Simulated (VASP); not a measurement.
# Si3Ge2 (Imma) in VASP: single point with PBE

Aim: the single point of Si3Ge2 with PBE.

All numbers are computed with VASP 6.6.1; they aren't measurements. Logs are shortened: lines on timing, memory, paths and dates and some standing lists are left out, and cuts for length are marked.

### Step 1. The cell of the first run

It takes space group Imma (No. 74, orthorhombic). Conventional cell: a = 3.955 Å, b = 19.665 Å, c = 5.546 Å, α = 90.00°, β = 90.00°, γ = 90.00°. Within 3.1 Å of Si (site symmetry mm2) lie 4 Si at 2.38 to 2.39 Å. Within 3.1 Å of Si (site symmetry m) lie 3 Si at 2.38 Å and 1 Ge at 2.42 Å. Within 3.2 Å of Ge (site symmetry m) lie 1 Si at 2.42 Å and 3 Ge at 2.45 to 2.47 Å.

### Step 2. Single point, PBE

INCAR reads:

```
PREC = Accurate
ENCUT = 620
EDIFF = 1E-6
ISMEAR = 0
SIGMA = 0.2
LREAL = False
LASPH = True
NELM = 120
ALGO = Normal
ISIF = 2
LWAVE = False
LCHARG = False
GGA = PE
NBANDS = 51
GGA_COMPAT = False
KPAR = 8
```

KPOINTS reads:

```
Automatic mesh
0
Gamma
  5 5 5
```

POSCAR reads:

```
Si3Ge2
1.0
   -1.9772707605      9.8323474727      2.7729774379
    1.9772707605     -9.8323474727      2.7729774379
    1.9772707605      9.8323474727     -2.7729774379
Si Ge
6 4
Direct
    0.8788004916      0.6288004916      0.2500000000
    0.5236907934      0.3699431699      0.1537476235
    0.7161955464      0.3699431699      0.3462523765
    0.1211995084      0.3711995084      0.7500000000
    0.4763092066      0.6300568301      0.8462523765
    0.2838044536      0.6300568301      0.6537476235
    0.3277245987      0.3806676818      0.9470569168
    0.0663892350      0.6193323182      0.4470569168
    0.9336107650      0.3806676818      0.5529430832
    0.6722754013      0.6193323182      0.0529430832
```

Potentials or basis: VASP PAW PBE potentials, release 64 (Si, Ge_d).

Launch:

```bash
cat potpaw_PBE.64/Si/POTCAR potpaw_PBE.64/Ge_d/POTCAR > POTCAR
mpirun -np 8 vasp_std > vasp.out
```

OUTCAR:

```text
PREC = Accurate
   ENCUT = 620
   EDIFF = 1E-6
   ISMEAR = 0
   LREAL = False
   LASPH = True
   NELM = 120
   ISIF = 2
   GGA = PE

 ion  position               nearest neighbor table
   1  0.879  0.629  0.250-   2 2.38   3 2.38   4 2.39   4 2.39
   2  0.524  0.370  0.154-   1 2.38   6 2.38   6 2.38  10 2.42
   3  0.716  0.370  0.346-   1 2.38   5 2.38   5 2.38   8 2.42
   4  0.121  0.371  0.750-   5 2.38   6 2.38   1 2.39   1 2.39
   5  0.476  0.630  0.846-   4 2.38   3 2.38   3 2.38   7 2.42
   6  0.284  0.630  0.654-   4 2.38   2 2.38   2 2.38   9 2.42
   7  0.328  0.381  0.947-   5 2.42   8 2.45   8 2.45  10 2.47
   8  0.066  0.619  0.447-   3 2.42   7 2.45   7 2.45   9 2.47
   9  0.934  0.381  0.553-   6 2.42  10 2.45  10 2.45   8 2.47
  10  0.672  0.619  0.053-   2 2.42   9 2.45   9 2.45   7 2.47

  LATTYP: Found a body centered orthorhombic cell.
 ALAT       =     3.9545415210
 B/A-ratio  =     1.4024267659
 C/A-ratio  =     4.9726864267

  Lattice vectors:

 A1 = (   1.9772707605,  -9.8323474727,  -2.7729774379)
 A2 = (  -1.9772707605,  -9.8323474727,   2.7729774379)
 A3 = (  -1.9772707605,   9.8323474727,  -2.7729774379)

Analysis of symmetry for initial positions (statically):
=====================================================================
 Subroutine PRICEL returns:
 Original cell was already a primitive cell.

 Routine SETGRP: Setting up the symmetry group for a
 body centered orthorhombic supercell.

 Subroutine GETGRP returns: Found  8 space group operations
 (whereof  4 operations were pure point group operations)
 out of a pool of  8 trial point group operations.

The static configuration has the point symmetry C_2h.
 The point group associated with its full space group is D_2h.

Analysis of symmetry for dynamics (positions and initial velocities):
=====================================================================
 Subroutine PRICEL returns:
 Original cell was already a primitive cell.

 Routine SETGRP: Setting up the symmetry group for a
 body centered orthorhombic supercell.

 Subroutine GETGRP returns: Found  8 space group operations
 (whereof  4 operations were pure point group operations)
 out of a pool of  8 trial point group operations.

The dynamic configuration has the point symmetry C_2h.
 The point group associated with its full space group is D_2h.

 Subroutine INISYM returns: Found  8 space group operations
 (whereof  4 operations are pure point group operations),
 and found     1 'primitive' translations

----------------------------------------------------------------------------------------

                                     Primitive cell

  volume of cell :     215.6402

  direct lattice vectors                    reciprocal lattice vectors
    -1.977270760  9.832347473  2.772977438     0.000000000  0.050852556  0.180311601
     1.977270760 -9.832347473  2.772977438     0.252873815  0.000000000  0.180311601
     1.977270760  9.832347473 -2.772977438     0.252873815  0.050852556  0.000000000

  length of vectors
    10.405482226 10.405482226 10.405482226     0.187345285  0.310575980  0.257936327

  position of ions in fractional coordinates (direct lattice)
     0.878800492  0.628800492  0.250000000
     0.523690793  0.369943170  0.153747624
     0.716195546  0.369943170  0.346252376
     0.121199508  0.371199508  0.750000000
     0.476309207  0.630056830  0.846252376
     0.283804454  0.630056830  0.653747624
     0.327724599  0.380667682  0.947056917
     0.066389235  0.619332318  0.447056917
     0.933610765  0.380667682  0.552943083
     0.672275401  0.619332318  0.052943083

  ion indices of the primitive-cell ions
   primitive index   ion index
                 1           1
                 2           2
                 3           3
                 4           4
                 5           5
                 6           6
                 7           7
                 8           8
                 9           9
                10          10

----------------------------------------------------------------------------------------

 KPOINTS: Automatic mesh

Automatic generation of k-mesh.
 Grid dimensions read from file:
 generate k-points for:    5    5    5

 Generating k-lattice:

  Cartesian coordinates                     Fractional coordinates (reciprocal lattice)
     0.000000000  0.010170511  0.036062320     0.200000000  0.000000000  0.000000000
     0.050574763  0.000000000  0.036062320     0.000000000  0.200000000  0.000000000
     0.050574763  0.010170511  0.000000000     0.000000000  0.000000000  0.200000000

  Length of vectors
     0.037469057  0.062115196  0.051587265

  Shift w.r.t. Gamma in fractional coordinates (k-lattice)
     0.000000000  0.000000000  0.000000000

 Subroutine IBZKPT returns following result:
 ===========================================

 Found     27 irreducible k-points:

 Following reciprocal coordinates:
            Coordinates               Weight
  0.000000  0.000000  0.000000      1.000000
  0.200000 -0.000000  0.000000      4.000000
  0.400000 -0.000000  0.000000      4.000000
 -0.000000  0.200000  0.000000      4.000000
  0.200000  0.200000  0.000000      8.000000
  0.400000  0.200000  0.000000      8.000000
[... 16 lines left out ...]
 -0.400000 -0.200000  0.200000      4.000000
 -0.200000 -0.200000  0.200000      2.000000
 [... further k-points ...]
   k-points           NKPTS =     27   k-points in BZ     NKDIM =     27   number of bands    NBANDS=     51
   number of dos      NEDOS =    301   number of ions     NIONS =     10
   total plane-waves  NPLWV = 729000
   dimension x,y,z NGX =    90 NGY =   90 NGZ =   90
   dimension x,y,z NGXF=   180 NGYF=  180 NGZF=  180
   ions per type =               6   4
   NGX,Y,Z   is equivalent  to a cutoff of  14.38, 14.38, 14.38 a.u.
   NGXF,Y,Z  is equivalent  to a cutoff of  28.76, 28.76, 28.76 a.u.
 SYSTEM =  unknown system
   PREC   = accura    normal or accurate (medium, high low for compatibility)
   ISTART =      0    job   : 0-new  1-cont  2-samecut
   ICHARG =      2    charge: 1-file 2-atom 10-const
   ISPIN  =      1    spin polarized calculation?
   LNONCOLLINEAR =      F non collinear calculations
   LSORBIT =      F    spin-orbit coupling
   LASPH  =      T    aspherical Exc in radial PAW
   ENCUT  =  620.0 eV  45.57 Ry    6.75 a.u.  21.13 21.13 21.13*2*pi/ulx,y,z
   NELM   =    120;   NELMIN=  2; NELMDL= -5     # of ELM steps
   EDIFF  = 0.1E-05   stopping-criterion for ELM
   LREAL  =      F    real-space projection
   EDIFFG = 0.1E-04   stopping-criterion for IOM
   NSW    =      0    number of steps for IOM
   IBRION =     -1    ionic relax: 0-MD 1-quasi-New 2-CG
   NFREE  =      0    steps in history (QN), initial steepest desc. (CG)
   ISIF   =      2    stress and relaxation
   ISYM   =      2    0-nonsym 1-usesym 2-fastsym
   POTIM  = 0.5000    time-step for ionic-motion
   TEBEG  =    0.0;   TEEND  =   0.0 temperature during run
   PSTRESS=    0.0 pullay stress
   NELECT =      80.0000    total number of electrons
   NUPDOWN=      -1.0000    fix difference up-down
   EMIN   =  10.00;   EMAX   =-10.00  energy-range for DOS
   EFERMI =   0.00;   METHOD = LEGACY
   ISMEAR =     0;   SIGMA  =   0.20  broadening in eV -4-tet -1-fermi 0-gaus
   EFERMI_NEDOS =   21; number of points for ismear=-14 and -15
   IALGO  =     38    algorithm
   IMIX   =      4    mixing-type and parameters
     AMIX     =   0.40;   BMIX     =  1.00
     AMIX_MAG =   1.60;   BMIX_MAG =  1.00
  volume/ion in A,a.u.               =      21.56       145.52
  Fermi-wavevector in a.u.,A,eV,Ry     =   1.176328  2.222937 18.827014  1.383746
  Thomas-Fermi vector in A             =   2.312693
   LORBIT       =      0    0 simple, 1 ext, 2 COOP (PROOUT), +10 PAW based schemes
   GGA     = PE    functional components
   LHFCALC =     F    Hartree Fock is set to
   AEXX    =    0.0000 exact exchange contribution
   IVDW    =     0    specifies the selected vdW correction
   LEPSILON=     F    determine dielectric tensor
   LRPA    =     F    only Hartree local field effects (RPA)
 non-spin polarized calculation
 Gauss-broadening in eV      SIGMA  =   0.20
  energy-cutoff  :      620.00
  volume of cell :      215.64
 maximum number of plane-waves:      7600
 NGX is ok and might be reduce to    90

 number of electron      80.0000013 magnetization

 Free energy of the ion-electron system (eV)
  ---------------------------------------------------
  ext. energy  EPLUGINS =         0.00000000
  ---------------------------------------------------
  free energy    TOTEN  =       -50.42269135 eV

  energy without entropy =      -50.41954758  energy(sigma->0) =      -50.42111946

 E-fermi :   5.5329     XC(G=0):  -9.5359

 val. band max:        5.3112051394   @ k =   0.0000   0.0000   0.0000
 cond. band min:       5.7441426550   @ k =  -0.4000  -0.4000   0.4000
 fundamental gap:      0.4329375156
 Fermi energy:         5.5329134047

 k-point     1 :       0.0000    0.0000    0.0000
  band No.  band energies     occupation
      1     -19.2545      2.00000
      2     -19.2447      2.00000
      3     -19.2380      2.00000
      4     -19.1773      2.00000
      5     -19.1747      2.00000
      6     -19.1605      2.00000
[... 43 lines left out ...]
     50       8.3485      0.00000
     51       9.0905      0.00000

 k-point     2 :       0.2000   -0.0000    0.0000
  band No.  band energies     occupation
      1     -19.2522      2.00000
      2     -19.2406      2.00000
      3     -19.2388      2.00000
      4     -19.1942      2.00000
      5     -19.1617      2.00000
      6     -19.1606      2.00000
[... 43 lines left out ...]
     50       8.8038      0.00000
     51       8.9774      0.00000

 k-point     3 :       0.4000   -0.0000    0.0000
  band No.  band energies     occupation
      1     -19.2470      2.00000
      2     -19.2418      2.00000
      3     -19.2293      2.00000
      4     -19.2128      2.00000
      5     -19.1598      2.00000
      6     -19.1578      2.00000
[... 43 lines left out ...]
     50       8.8928      0.00000
     51       9.0145      0.00000
[... 1027 lines left out ...]
 k-point    23 :      -0.4000   -0.2000    0.2000
  band No.  band energies     occupation
      1     -19.2470      2.00000
      2     -19.2418      2.00000
      3     -19.2293      2.00000
      4     -19.2128      2.00000
      5     -19.1598      2.00000
      6     -19.1578      2.00000
[... 43 lines left out ...]
     50       8.8719      0.00000
     51       9.1076      0.00000

 k-point    24 :      -0.2000   -0.2000    0.2000
  band No.  band energies     occupation
      1     -19.2470      2.00000
      2     -19.2418      2.00000
      3     -19.2293      2.00000
      4     -19.2128      2.00000
      5     -19.1598      2.00000
      6     -19.1578      2.00000
[... 43 lines left out ...]
     50       9.0324      0.00000
     51       9.1645      0.00000

 [... further k-points ...]

------------------------ aborting loop because EDIFF is reached ----------------------------------------

  FORCE on cell =-STRESS in cart. coord.  units (eV):
  Direction    XX          YY          ZZ          XY          YZ          ZX
  --------------------------------------------------------------------------------------
  -------------------------------------------------------------------------------------
  Total        0.2037164      0.5238050      0.5418879      0.0000000      0.0000000      0.0000000
  in kB        1.5135856      3.8918004      4.0261537      0.0000000      0.0000000      0.0000000
  external PRESSURE =       3.1438466 kB  Pullay stress =       0.0000000 kB

 VOLUME and BASIS-vectors are now :
 -----------------------------------------------------------------------------
  energy-cutoff  :      620.00
  volume of cell :      215.64
      direct lattice vectors                 reciprocal lattice vectors
    -1.977270760  9.832347473  2.772977438     0.000000000  0.050852556  0.180311601
     1.977270760 -9.832347473  2.772977438     0.252873815  0.000000000  0.180311601
     1.977270760  9.832347473 -2.772977438     0.252873815  0.050852556  0.000000000

 POSITION                                       TOTAL-FORCE (eV/Angst)
 -----------------------------------------------------------------------------------
      0.00000      4.91617      3.48730        -0.000000      0.000000     -0.050449
     -0.00000      3.02340      2.05169         0.000000      0.039771      0.046447
     -0.00000      6.80895      2.05169         0.000000     -0.039771      0.046447
      1.97727      4.91617     -0.71432         0.000000     -0.000000      0.050449
      1.97727      6.80895      0.72129        -0.000000     -0.039771     -0.046447
      1.97727      3.02340      0.72129         0.000000      0.039771     -0.046447
      1.97727      8.79124     -0.66181        -0.000000     -0.023380      0.024522
      1.97727     -1.04111      0.66181        -0.000000     -0.023380     -0.024522
      0.00000     10.87346      2.11117         0.000000      0.023380      0.024522
      0.00000      1.04111      3.43479        -0.000000      0.023380     -0.024522
 -----------------------------------------------------------------------------------
    total drift:                               -0.000000      0.000001     -0.000000

  FREE ENERGIE OF THE ION-ELECTRON SYSTEM (eV)
  ---------------------------------------------------
  free  energy   TOTEN  =       -50.4226913492 eV

  energy  without entropy=      -50.4195475772  energy(sigma->0) =      -50.42111946
```

Run time: 6.5 min. Hardware: 8 MPI ranks of Intel Xeon Platinum 8259CL at 2.50GHz (Skylake/Cascade Lake), shared host; peak memory 1.4 GiB.

What came out:

```yaml
Free_energy: -50.4227 eV
Pressure: 0.3 GPa
Largest_force: 0.061 eV/Å
Band_gap_on_the_k_mesh: 0.43 eV (least direct gap 0.50 eV)
```

Forces on the atoms (eV/Å):
```
Si   0.000  0.000 -0.050
Si   0.000  0.040  0.046
Si   0.000 -0.040  0.046
Si   0.000  0.000  0.050
Si   0.000 -0.040 -0.046
Si   0.000  0.040 -0.046
Ge   0.000 -0.023  0.025
Ge   0.000 -0.023 -0.025
Ge   0.000  0.023  0.025
Ge   0.000  0.023 -0.025
```

Stress tensor (GPa, compression positive):
```
0.15 0.00 0.00
0.00 0.39 0.00
0.00 0.00 0.40
```

Levels at points of the mesh, in eV from the valence-band top:
```
           k point  band 38  band 39  band 40  band 41  band 42  band 43
(0.00, 0.00, 0.00)    -0.08    -0.04     0.00     0.57     1.17     1.53
```
